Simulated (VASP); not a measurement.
BAs:

```
B As
1.0
     0.03126    2.38462    2.38462
     2.38462    0.03126    2.38462
     2.38462    2.38462    0.03126
B As
1 1
Direct
  0.00057 0.00057 0.00057
  0.24943 0.24943 0.24943
```

This cell differs from its parent crystal: epitaxial 111 strain -1.6%.

Program: VASP 6.6.1. Alike in all runs: task single point; potentials or basis VASP PAW PBE potentials, release 64 (B, As); no spin polarisation; cell as given.

**Question.** Order these runs on this cell by their band gap on the k mesh, lowest first.
A. level r2SCAN; k mesh 10 × 10 × 10; cutoff (eV) 550; smearing gaussian 0.01 eV
B. level PBE; k mesh 10 × 10 × 10; cutoff (eV) 500; smearing fermi-dirac 0.02 eV
C. level HSE06; k mesh 6 × 6 × 6; cutoff (eV) 420; smearing gaussian 0.01 eV; grid for exact exchange (PRECFOCK) Normal; share of exact exchange 0.25; screening parameter 0.2079 1/Å

**Answer.** B (1.08 eV), A (1.27 eV), C (1.86 eV).

A k mesh can miss the band edges.

Wall time of the runs with 2 atoms in the input: PBE single point, 24 s; r2SCAN single point, 2 min; HSE06 single point, 10 min. They ran on one MPI rank of Intel Xeon Platinum 8488C (Sapphire Rapids). Each time covers all that its run computed. The hosts were shared with other jobs, which can slow a run.
